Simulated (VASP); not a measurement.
Set up this calculation in VASP 6.6.1, as the native input.

```
Task                    : single point
Functional              : PBE
Potentials or basis     : VASP PAW PBE potentials, release 64 (Br)
Cutoff                  : 520 eV
k mesh                  : 20 × 20 × 1
Occupations             : gaussian, width 0.1 eV
Spin                    : no spin polarisation
Dipole correction       : yes
k mesh for the DOS      : 30 × 30 × 1
Occupations for the DOS : tetrahedron
Further INCAR settings  : ALGO = Normal; EDIFF = 1e-06
```

The system is Br, a sheet with vacuum.

```xyz
1
Lattice="2.8691 0.0000 0.0000 0.0000 2.8691 0.0000 0.0000 0.0000 23.8000" Properties=species:S:1:pos:R:3 pbc="T T T"
Br    1.4345    1.4345    7.0000
```

One way to write it, as run:

POSCAR

```
Br
1.0
    2.8690640849      0.0000000000      0.0000000000
    0.0000000000      2.8690640849      0.0000000000
    0.0000000000      0.0000000000     23.8000000000
Br
1
Direct
    0.5000000000      0.5000000000      0.2941176471
```

INCAR.step1

```
SYSTEM = Br
PREC = Accurate
ENCUT = 520
EDIFF = 1E-6
ISMEAR = 0
SIGMA = 0.1
LREAL = .FALSE.
LASPH = .TRUE.
NELM = 100
ALGO = Normal
ISIF = 2
LWAVE = .FALSE.
LCHARG = .TRUE.
LDIPOL = .TRUE.
IDIPOL = 3
DIPOL = 0.5 0.5 0.294
GGA = PE
NBANDS = 10
```

KPOINTS.step1

```
regular mesh
0
G
  20 20 1
  0 0 0
```

INCAR.step2

```
SYSTEM = Br
PREC = Accurate
ENCUT = 520
EDIFF = 1E-6
ISMEAR = -5
SIGMA = 0.1
LREAL = .FALSE.
LASPH = .TRUE.
NELM = 100
ALGO = Normal
ISIF = 2
LWAVE = .FALSE.
LCHARG = .FALSE.
LDIPOL = .TRUE.
IDIPOL = 3
DIPOL = 0.5 0.5 0.294
GGA = PE
LORBIT = 11
NEDOS = 2001
ICHARG = 11
```

KPOINTS.step2

```
regular mesh
0
G
  30 30 1
  0 0 0
```

Potentials or basis: VASP PAW PBE potentials, release 64 (Br).

The run is started by

```sh
$ cat potpaw_PBE.64/Br/POTCAR > POTCAR
$ cp INCAR.step1 INCAR
$ cp KPOINTS.step1 KPOINTS
$ mpirun -np 1 vasp_std > vasp.out
$ cp INCAR.step2 INCAR
$ cp KPOINTS.step2 KPOINTS
$ mpirun -np 1 vasp_std > vasp.out
```

Results of the run:

```json
{
  "Valence electrons inside the program's atomic spheres": "Br 4.70"
}
```

Caveat: an odd number of electrons without spin polarisation forces a metal; a magnetic or distorted state may lie lower.

Wall time 5 min on 1 thread of Oxide Virtual Turin-like Processor, on a shared host, peak memory 0.38 GiB.
